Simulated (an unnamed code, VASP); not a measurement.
One calculation of GaSiTe3, two programs

The input INCAR:

```
  PREC = Accurate
  ENCUT = 500
  EDIFF = 1E-6
  ISMEAR = -1
  SIGMA = 0.1
  LREAL = F
  LASPH = T
  NELM = 120
  ALGO = Normal
  ISIF = 2
  LWAVE = F
  LCHARG = F
  GGA = PE
  NBANDS = 26
  GGA_COMPAT = F
```

The input KPOINTS:

```
Automatic mesh
0
Gamma
  3 3 3
```

POSCAR

```
GaSiTe3
1.0
    3.4282730000      5.9379420000      0.0000000000
   -3.4282730000      5.9379420000      0.0000000000
    0.0000000000      0.0000000000      6.9140000000
Ga Si Te
1 1 3
Direct
    0.3333000000      0.3334000000      0.4999000000
    0.0000000000      0.0000000000      0.3382000000
    0.0000000000      0.6601000000      0.2340300000
    0.3399000000      0.0000000000      0.2340300000
    0.6601000000      0.3399000000      0.2340300000
```

Input for the unnamed code:

```yaml
crystal:
  lattice:
    - [3.428273, 5.937942, 0.0]
    - [-3.428273, 5.937942, 0.0]
    - [0.0, 0.0, 6.914]
  atoms:
    - { symbol: Ga, position: [0.3333, 0.3334, 0.4999] }
    - { symbol: Si, position: [0.0, 0.0, 0.3382] }
    - { symbol: Te, position: [0.0, 0.6601, 0.23403] }
    - { symbol: Te, position: [0.3399, 0.0, 0.23403] }
    - { symbol: Te, position: [0.6601, 0.3399, 0.23403] }
  symmetry: { tolerance: 0.0003 }
kpoints:
  mp_grid: { grid: [3, 3, 3], shift: [0, 0, 0] }
magnetization:
  spin_polarized: false
scf:
  occupations: { method: fermi_dirac }
  lower_state_search: standard
hamiltonian:
  pseudopotentials: { kind: paw }
  xc: pbe
basis:
  ecutwfc: 420
output:
  forces: true
  stress: true
  eigenvalues: true
```

Alike in both runs: task single point; functional PBE; k mesh 3 × 3 × 3; no spin polarisation.

|  | VASP | unnamed code |
| --- | --- | --- |
| version | VASP 6.6.1 | unnamed code |
| potentials or method | VASP PAW PBE potentials, release 64 (Ga_d, Si, Te), cutoff 500 eV | PAW plane waves |
| occupations | fermi-dirac, width 0.1 eV | fermi-dirac |
| valence electrons in the cell | 35 | 65 |

The unnamed code gave:

```
gap on the k mesh at the Fermi level (eV)                     : none
pressure (GPa)                                                : 0.3
traceless stress, the component that is largest in VASP (GPa) : -0.98
rms of the force components (eV/Å)                            : 0.329
```

What did VASP give for the same quantities?

gap on the k mesh at the Fermi level (eV): none; pressure (GPa): 0.3; traceless stress, the component that is largest in VASP (GPa): -1.01; rms of the force components (eV/Å): 0.329.

Atom by atom the forces differ by 0.015 eV/Å (rms over components). A gap of «none» marks a metal or a gap that the smearing closes. VASP's potentials hold 35 valence electrons a cell and the unnamed code's 65, so a difference there can come from the potentials and not from the codes. The unnamed code's warnings: structure snapped to symmetry.

Neither program's run includes spin-orbit coupling.

Run times:

|  | unnamed code | VASP |
| --- | --- | --- |
| wall time | 7.2 s | not given |
| run on | 1 thread | 1 core |
| processor | Arm Neoverse V2 | Intel Xeon Platinum 8488C (Sapphire Rapids) |
| launch command | `dft run input.yaml --threads 1 --pin off --max-ram 2560MiB --backend cpu --events-out ev --progress --plain --runs-dir out` | `mpirun -np 1 vasp_std > vasp.out` |

Each time is that of a single run on a host shared with other jobs, which can slow it. A run may also have computed things that aren't shown. The unnamed code was a development build.
